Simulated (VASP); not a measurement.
A run of VASP 6.6.1 is set up as follows.

File POSCAR:

```
MnRh
1.0
    3.0440000000      0.0000000000      0.0000000000
    0.0000000000      3.0440000000      0.0000000000
    0.0000000000      0.0000000000      3.0440000000
Mn Rh
1 1
Direct
    0.0000000000      0.0000000000      0.0000000000
    0.5000000000      0.5000000000      0.5000000000
```

INCAR.step1

```
SYSTEM = MnRh
  PREC = Accurate
  ENCUT = 550
  ISMEAR = 1
  SIGMA = 0.05
  LREAL = .FALSE.
  LASPH = .TRUE.
  NELM = 200
  ISPIN = 2
  MAGMOM = 5.2 0
  LMAXMIX = 4
  NBANDS = 25
  GGA = PE
  ALGO = Normal
  EDIFF = 1E-5
  LWAVE = .TRUE.
  LCHARG = .FALSE.
  GGA_COMPAT = .FALSE.
```

Contents of INCAR.step2:

```
SYSTEM = MnRh
  PREC = Accurate
  ENCUT = 550
  EDIFF = 1E-6
  ISMEAR = 1
  SIGMA = 0.05
  LREAL = .FALSE.
  LASPH = .TRUE.
  NELM = 200
  ALGO = Normal
  ISIF = 2
  LWAVE = .FALSE.
  LCHARG = .FALSE.
  ISPIN = 2
  MAGMOM = 5.2 0
  LORBIT = 11
  LMAXMIX = 4
  METAGGA = R2SCAN
  LMIXTAU = .TRUE.
  IVDW = 12
  VDW_S6 = 1.0
  VDW_S8 = 0.78981345
  VDW_A1 = 0.49484001
  VDW_A2 = 5.73083694
  NBANDS = 25
  ISTART = 1
  GGA_COMPAT = .FALSE.
```

Contents of KPOINTS:

```
regular mesh
0
G
  4 4 4
  0 0 0
```

Potentials or basis: VASP PAW PBE potentials, release 64 (Mn_pv, Rh_pv).

Command:

```sh
$ cat potpaw_PBE.64/Mn_pv/POTCAR potpaw_PBE.64/Rh_pv/POTCAR > POTCAR
$ cp INCAR.step1 INCAR
$ mpirun -np 1 vasp_std > vasp.out
$ cp INCAR.step2 INCAR
$ mpirun -np 1 vasp_std > vasp.out
```

Q: Predict the pressure.

A: -4.6 GPa.

Q: Predict the dispersion energy per atom.

A: -0.208 eV.

Caveat: the k points lie up to 0.52 Å⁻¹ apart; the PAW data sets were made with another functional, which shifts forces and pressure a little.

Timing: the r2SCAN+D3(BJ) single point behind this (2 atoms in its input) took 52 s (wall time) on one MPI rank of Intel Xeon 8481C. The host was shared with other jobs.
